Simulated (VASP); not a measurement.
# SiO2 (Ima2) in VASP: notebook

The runs below take SiO2 through single point, with LDA.

Program: VASP 6.6.1. These are calculated values, not measurements. Logs are shortened: lines on timing, memory, paths and dates and some standing lists are left out, and cuts for length are marked.

**1. The cell of the first run**

Symmetry: Ima2, No. 46, orthorhombic system. Conventional cell: a = 10.217 Å, b = 7.958 Å, c = 4.957 Å, α = 90.00°, β = 90.00°, γ = 90.00°. Within 2.1 Å of Si (site symmetry 1) lie 4 O at 1.61 to 1.62 Å. Within 2.2 Å of O (site symmetry 1) lie 2 Si at 1.62 Å. Within 2.2 Å of O (site symmetry m) lie 2 Si at 1.62 Å. O (site symmetry 2) has 2 Si at 1.61 Å within 2.1 Å.

**2. Single point, LDA**

The input, INCAR:

```
SYSTEM = SiO2
  PREC = Accurate
  ENCUT = 600
  EDIFF = 1E-6
  ISMEAR = 0
  SIGMA = 0.1
  LREAL = .False.
  LASPH = .True.
  NELM = 120
  ALGO = Normal
  ISIF = 2
  LWAVE = .False.
  LCHARG = .True.
  GGA = CA
  LELF = .True.
  LVHAR = .True.
  NBANDS = 44
  GGA_COMPAT = .False.
```

The input, KPOINTS:

```
Automatic mesh
0
Gamma
  4 4 4
  0 0 0
```

The input, POSCAR:

```
SiO2
1.0
   -5.1085000000      3.9789500000      2.4782500000
    5.1085000000     -3.9789500000      2.4782500000
    5.1085000000      3.9789500000     -2.4782500000
Si O
4 8
Direct
    0.8566000000      0.6018300000      0.4584300000
    0.1434000000      0.3981700000      0.5415700000
    0.8566000000      0.8981700000      0.7547700000
    0.1434000000      0.1018300000      0.2452300000
    0.8753600000      0.7641000000      0.2699200000
    0.4941800000      0.6054400000      0.7300800000
    0.8753600000      0.1054400000      0.6112600000
    0.4941800000      0.2641000000      0.3887400000
    0.9661000000      0.7915700000      0.6745300000
    0.1170400000      0.2915700000      0.3254700000
    0.0943100000      0.5943100000      0.5000000000
    0.0943100000      0.0943100000      0.0000000000
```

Potentials or basis: VASP PAW LDA potentials, release 64 (Si, O).

Run with:

```sh
$ cat potpaw_LDA.64/Si/POTCAR potpaw_LDA.64/O/POTCAR > POTCAR
$ mpirun -np 1 vasp_std > vasp.out
```

OUTCAR:

```text
SYSTEM = SiO2
   PREC = Accurate
   ENCUT = 600
   EDIFF = 1E-6
   ISMEAR = 0
   LREAL = .False.
   LASPH = .True.
   NELM = 120
   ISIF = 2
   GGA = CA

 ion  position               nearest neighbor table
   1  0.857  0.602  0.458-  11 1.61   9 1.62   8 1.62   5 1.62   4 3.00   4 3.00   3 3.03   2 3.09

   2  0.143  0.398  0.542-  11 1.61  10 1.62   7 1.62   6 1.62   3 3.00   3 3.00   4 3.03   1 3.09

   3  0.857  0.898  0.755-  12 1.61   9 1.62   6 1.62   7 1.62   2 3.00   2 3.00   1 3.03   4 3.09

   4  0.143  0.102  0.245-  12 1.61  10 1.62   5 1.62   8 1.62   1 3.00   1 3.00   2 3.03   3 3.09

   5  0.875  0.764  0.270-   4 1.62   1 1.62
   6  0.494  0.605  0.730-   3 1.62   2 1.62
   7  0.875  0.105  0.611-   2 1.62   3 1.62
   8  0.494  0.264  0.389-   1 1.62   4 1.62
   9  0.966  0.792  0.675-   3 1.62   1 1.62
  10  0.117  0.292  0.325-   2 1.62   4 1.62
  11  0.094  0.594  0.500-   1 1.61   2 1.61
  12  0.094  0.094  0.000-   3 1.61   4 1.61

  LATTYP: Found a body centered orthorhombic cell.
 ALAT       =     4.9565000000
 B/A-ratio  =     1.6055482699
 C/A-ratio  =     2.0613336023

  Lattice vectors:

 A1 = (  -5.1085000000,   3.9789500000,  -2.4782500000)
 A2 = (  -5.1085000000,  -3.9789500000,   2.4782500000)
 A3 = (   5.1085000000,   3.9789500000,   2.4782500000)

Analysis of symmetry for initial positions (statically):
=====================================================================
 Subroutine PRICEL returns:
 Original cell was already a primitive cell.

 Routine SETGRP: Setting up the symmetry group for a
 body centered orthorhombic supercell.

 Subroutine GETGRP returns: Found  4 space group operations
 (whereof  2 operations were pure point group operations)
 out of a pool of  8 trial point group operations.

The static configuration has the point symmetry C_2 .
 The point group associated with its full space group is C_2v.

Analysis of symmetry for dynamics (positions and initial velocities):
=====================================================================
 Subroutine PRICEL returns:
 Original cell was already a primitive cell.

 Routine SETGRP: Setting up the symmetry group for a
 body centered orthorhombic supercell.

 Subroutine GETGRP returns: Found  4 space group operations
 (whereof  2 operations were pure point group operations)
 out of a pool of  8 trial point group operations.

The dynamic configuration has the point symmetry C_2 .
 The point group associated with its full space group is C_2v.

 Subroutine INISYM returns: Found  4 space group operations
 (whereof  2 operations are pure point group operations),
 and found     1 'primitive' translations

----------------------------------------------------------------------------------------

                                     Primitive cell

  volume of cell :     201.4963

  direct lattice vectors                    reciprocal lattice vectors
    -5.108500000  3.978950000  2.478250000     0.000000000  0.125661293  0.201755271
     5.108500000 -3.978950000  2.478250000     0.097876089  0.000000000  0.201755271
     5.108500000  3.978950000 -2.478250000     0.097876089  0.125661293  0.000000000

  length of vectors
     6.933292033  6.933292033  6.933292033     0.237688767  0.224242989  0.159281164

  position of ions in fractional coordinates (direct lattice)
     0.856600000  0.601830000  0.458430000
     0.143400000  0.398170000  0.541570000
     0.856600000  0.898170000  0.754770000
     0.143400000  0.101830000  0.245230000
     0.875360000  0.764100000  0.269920000
     0.494180000  0.605440000  0.730080000
     0.875360000  0.105440000  0.611260000
     0.494180000  0.264100000  0.388740000
     0.966100000  0.791570000  0.674530000
     0.117040000  0.291570000  0.325470000
     0.094310000  0.594310000  0.500000000
     0.094310000  0.094310000  0.000000000

  ion indices of the primitive-cell ions
   primitive index   ion index
                 1           1
                 2           2
                 3           3
                 4           4
                 5           5
                 6           6
                 7           7
                 8           8
                 9           9
                10          10
                11          11
                12          12

----------------------------------------------------------------------------------------

 KPOINTS: Automatic mesh

Automatic generation of k-mesh.
 Grid dimensions read from file:
 generate k-points for:    4    4    4

 Generating k-lattice:

  Cartesian coordinates                     Fractional coordinates (reciprocal lattice)
     0.000000000  0.031415323  0.050438818     0.250000000  0.000000000  0.000000000
     0.024469022  0.000000000  0.050438818     0.000000000  0.250000000  0.000000000
     0.024469022  0.031415323  0.000000000     0.000000000  0.000000000  0.250000000

  Length of vectors
     0.059422192  0.056060747  0.039820291

  Shift w.r.t. Gamma in fractional coordinates (k-lattice)
     0.000000000  0.000000000  0.000000000

 Subroutine IBZKPT returns following result:
 ===========================================

 Found     18 irreducible k-points:

 Following reciprocal coordinates:
            Coordinates               Weight
  0.000000  0.000000  0.000000      1.000000
  0.250000  0.000000 -0.000000      4.000000
  0.500000  0.000000 -0.000000      2.000000
  0.000000  0.250000  0.000000      4.000000
  0.250000  0.250000  0.000000      8.000000
  0.500000  0.250000  0.000000      8.000000
[... 10 lines left out ...]
 -0.250000 -0.250000  0.250000      2.000000
  0.500000  0.500000  0.500000      1.000000
   k-points           NKPTS =     18   k-points in BZ     NKDIM =     18   number of bands    NBANDS=     44
   number of dos      NEDOS =    301   number of ions     NIONS =     12
   total plane-waves  NPLWV = 175616
   dimension x,y,z NGX =    56 NGY =   56 NGZ =   56
   dimension x,y,z NGXF=   112 NGYF=  112 NGZF=  112
   ions per type =               4   8
   NGX,Y,Z   is equivalent  to a cutoff of  13.43, 13.43, 13.43 a.u.
   NGXF,Y,Z  is equivalent  to a cutoff of  26.86, 26.86, 26.86 a.u.
 SYSTEM =  SiO2
   PREC   = accura    normal or accurate (medium, high low for compatibility)
   ISTART =      0    job   : 0-new  1-cont  2-samecut
   ICHARG =      2    charge: 1-file 2-atom 10-const
   ISPIN  =      1    spin polarized calculation?
   LNONCOLLINEAR =      F non collinear calculations
   LSORBIT =      F    spin-orbit coupling
   LASPH  =      T    aspherical Exc in radial PAW
   ENCUT  =  600.0 eV  44.10 Ry    6.64 a.u.  13.85 13.85 13.85*2*pi/ulx,y,z
   NELM   =    120;   NELMIN=  2; NELMDL= -5     # of ELM steps
   EDIFF  = 0.1E-05   stopping-criterion for ELM
   LREAL  =      F    real-space projection
   EDIFFG = 0.1E-04   stopping-criterion for IOM
   NSW    =      0    number of steps for IOM
   IBRION =     -1    ionic relax: 0-MD 1-quasi-New 2-CG
   NFREE  =      0    steps in history (QN), initial steepest desc. (CG)
   ISIF   =      2    stress and relaxation
   ISYM   =      2    0-nonsym 1-usesym 2-fastsym
   POTIM  = 0.5000    time-step for ionic-motion
   TEBEG  =    0.0;   TEEND  =   0.0 temperature during run
   PSTRESS=    0.0 pullay stress
   NELECT =      64.0000    total number of electrons
   NUPDOWN=      -1.0000    fix difference up-down
   EMIN   =  10.00;   EMAX   =-10.00  energy-range for DOS
   EFERMI =   0.00;   METHOD = LEGACY
   ISMEAR =     0;   SIGMA  =   0.10  broadening in eV -4-tet -1-fermi 0-gaus
   EFERMI_NEDOS =   21; number of points for ismear=-14 and -15
   IALGO  =     38    algorithm
   IMIX   =      4    mixing-type and parameters
     AMIX     =   0.40;   BMIX     =  1.00
     AMIX_MAG =   1.60;   BMIX_MAG =  1.00
  volume/ion in A,a.u.               =      16.79       113.31
  Fermi-wavevector in a.u.,A,eV,Ry     =   1.116981  2.110788 16.975265  1.247647
  Thomas-Fermi vector in A             =   2.253600
   LORBIT       =      0    0 simple, 1 ext, 2 COOP (PROOUT), +10 PAW based schemes
   GGA     = CA    functional components
   LHFCALC =     F    Hartree Fock is set to
   AEXX    =    0.0000 exact exchange contribution
   IVDW    =     0    specifies the selected vdW correction
   LEPSILON=     F    determine dielectric tensor
   LRPA    =     F    only Hartree local field effects (RPA)
 non-spin polarized calculation
 Gauss-broadening in eV      SIGMA  =   0.10
  energy-cutoff  :      600.00
  volume of cell :      201.50
 maximum number of plane-waves:      6754
   NGX = 27   NGY = 27   NGZ = 27

 number of electron      63.9999999 magnetization

 Free energy of the ion-electron system (eV)
  ---------------------------------------------------
  ext. energy  EPLUGINS =         0.00000000
  ---------------------------------------------------
  free energy    TOTEN  =      -103.52626587 eV

  energy without entropy =     -103.52626587  energy(sigma->0) =     -103.52626587

 E-fermi :  -0.9451     XC(G=0):  -7.9507

 val. band max:       -1.3920788705   @ k =   0.5000   0.0000  -0.0000
 cond. band min:       4.2331822025   @ k =   0.0000   0.0000   0.0000
 fundamental gap:      5.6252610730
 Fermi energy:        -0.9451176261

 k-point     1 :       0.0000    0.0000    0.0000
  band No.  band energies     occupation
      1     -20.5644      2.00000
      2     -19.5646      2.00000
      3     -19.0509      2.00000
      4     -19.0103      2.00000
      5     -18.4550      2.00000
      6     -18.3954      2.00000
[... 36 lines left out ...]
     43       9.4362      0.00000
     44       9.6116      0.00000
[... 758 lines left out ...]
      4     -18.4348      2.00000
      5     -18.3937      2.00000
      6     -18.3609      2.00000
[... 36 lines left out ...]
     43       9.2813      0.00000
     44       9.5971      0.00000

------------------------ aborting loop because EDIFF is reached ----------------------------------------

  FORCE on cell =-STRESS in cart. coord.  units (eV):
  Direction    XX          YY          ZZ          XY          YZ          ZX
  --------------------------------------------------------------------------------------
  -------------------------------------------------------------------------------------
  Total       -2.4359520     -1.8935821     -3.2355654      0.0000000      0.0000000      0.0000000
  in kB      -19.3692289    -15.0566283    -25.7272745      0.0000000      0.0000000      0.0000000
  external PRESSURE =     -20.0510439 kB  Pullay stress =       0.0000000 kB

 VOLUME and BASIS-vectors are now :
 -----------------------------------------------------------------------------
  energy-cutoff  :      600.00
  volume of cell :      201.50
      direct lattice vectors                 reciprocal lattice vectors
    -5.108500000  3.978950000  2.478250000     0.000000000  0.125661293  0.201755271
     5.108500000 -3.978950000  2.478250000     0.097876089  0.000000000  0.201755271
     5.108500000  3.978950000 -2.478250000     0.097876089  0.125661293  0.000000000

 POSITION                                       TOTAL-FORCE (eV/Angst)
 -----------------------------------------------------------------------------------
      1.04040      2.83779      2.47825        -0.167645      0.133358     -0.006383
      4.06810      1.14116      0.00000         0.167645     -0.133358     -0.006383
      4.06810      2.83779      2.47825         0.167645      0.133358     -0.006383
      1.04040      1.14116      0.00000        -0.167645     -0.133358     -0.006383
      0.81051      1.51670      3.39406         0.031724      0.198802      0.213985
      4.29799      2.46225      0.91581        -0.031724     -0.198802      0.213985
     -0.81051      5.49565      0.91581        -0.031724      0.198802      0.213985
      0.81051      2.46225      0.91581         0.031724     -0.198802      0.213985
      2.55425      3.37837      2.68429        -0.000000     -0.069531      0.018398
      2.55425      0.60058      0.20604        -0.000000      0.069531      0.018398
      5.10850      0.00000      0.46745         0.000000     -0.000000     -0.433603
      0.00000      0.00000      0.46745         0.000000     -0.000000     -0.433603
 -----------------------------------------------------------------------------------
    total drift:                                0.000002      0.000001      0.000370

  FREE ENERGIE OF THE ION-ELECTRON SYSTEM (eV)
  ---------------------------------------------------
  free  energy   TOTEN  =      -103.5262658685 eV

  energy  without entropy=     -103.5262658685  energy(sigma->0) =     -103.52626587
```

Wall time 4.5 min (1 thread of Oxide Virtual Turin-like, shared host); peak memory 0.36 GiB.

Results:

| Quantity | Value |
| --- | --- |
| Free energy | -103.5263 eV |
| Pressure | -2.0 GPa |
| Largest force | 0.434 eV/Å |
| Band gap on the k mesh | 5.63 eV (least direct gap 5.91 eV) |

Forces in eV/Å, atoms in the order of the input:
```
Si  -0.168  0.133 -0.006
Si   0.168 -0.133 -0.006
Si   0.168  0.133 -0.006
Si  -0.168 -0.133 -0.006
O    0.032  0.199  0.214
O   -0.032 -0.199  0.214
O   -0.032  0.199  0.214
O    0.032 -0.199  0.214
O    0.000 -0.070  0.018
O    0.000  0.070  0.018
O    0.000  0.000 -0.434
O    0.000  0.000 -0.434
```

**3. Single point, LDA (16.65 Å³/atom)**

This run uses another cell than the first one, of 16.65 Å³/atom.

The input, INCAR:

```
PREC = Accurate
ENCUT = 600
EDIFF = 1E-6
ISMEAR = 0
SIGMA = 0.02
LREAL = F
LASPH = T
NELM = 120
ALGO = Normal
ISIF = 2
LWAVE = F
LCHARG = F
GGA = CA
NBANDS = 44
GGA_COMPAT = F
```

The input, KPOINTS:

```
regular mesh
0
Gamma
  6 6 6
```

The input, POSCAR:

```
SiO2
1.0
   -4.9337690058      4.1173389087      2.4586617627
    4.9337690058     -4.1173389087      2.4586617627
    4.9337690058      4.1173389087     -2.4586617627
Si O
4 8
Direct
    0.8528097050      0.5953305694      0.4478247147
    0.1475058547      0.4049849903      0.5521752853
    0.8528097050      0.9049849903      0.7574791356
    0.1475058547      0.0953305694      0.2425208644
    0.8866972828      0.7550906203      0.2624672114
    0.4926234090      0.6242300715      0.7375327886
    0.8866972828      0.1242300715      0.6316066625
    0.4926234090      0.2550906203      0.3683933375
    0.9472802786      0.7878078747      0.6594724038
    0.1283354709      0.2878078747      0.3405275962
    0.0879758738      0.5879758738      0.5000000000
    0.0879758738      0.0879758738      0.0000000000
```

Potentials or basis: VASP PAW LDA potentials, release 64 (Si, O).

Run with:

```sh
$ cat potpaw_LDA.64/Si/POTCAR potpaw_LDA.64/O/POTCAR > POTCAR
$ mpirun -np 1 vasp_std > vasp.out
```

Wall time 8.1 min (1 thread of Oxide Virtual Turin-like, shared host); peak memory 0.51 GiB.

It converged, with:

* Free energy: -103.5766 eV
* Pressure: 1.7 GPa
* Largest force: 0.050 eV/Å
* Band gap on the k mesh: 5.75 eV (least direct gap 6.03 eV)

Forces on the atoms (eV/Å):
```
Si  -0.032  0.037  0.010
Si   0.032 -0.037  0.010
Si   0.032  0.037  0.010
Si  -0.032 -0.037  0.010
O   -0.008 -0.024 -0.021
O    0.008  0.024 -0.021
O    0.008 -0.024 -0.021
O   -0.008  0.024 -0.021
O    0.000  0.009  0.006
O    0.000 -0.009  0.006
O    0.000  0.000  0.014
O    0.000  0.000  0.014
```

Stress tensor (GPa, compression positive):
```
1.80 0.00 0.00
0.00 1.63 0.00
0.00 0.00 1.73
```

Levels at points of the mesh, in eV from the valence-band top:
```
           k point  band 28  band 29  band 30  band 31  band 32  band 33  band 34  band 35  band 36  band 37
(0.00, 0.00, 0.00)    -1.04    -1.00    -0.70    -0.43    -0.28     5.75     9.05     9.24     9.29     9.44
(0.50, 0.00, 0.00)    -0.99    -0.93    -0.83    -0.51     0.00     8.06     8.51     8.85     8.92     9.03
(0.00, 0.50, 0.00)    -1.18    -0.93    -0.93    -0.18    -0.18     8.12     8.12     8.99     8.99     9.52
(0.50, 0.50, 0.00)    -1.08    -0.65    -0.63    -0.31    -0.18     6.81     7.36     9.15     9.21     9.41
(0.50, 0.50, 0.50)    -1.10    -0.87    -0.54    -0.09    -0.04     7.69     7.77     8.24     8.50     9.18
```
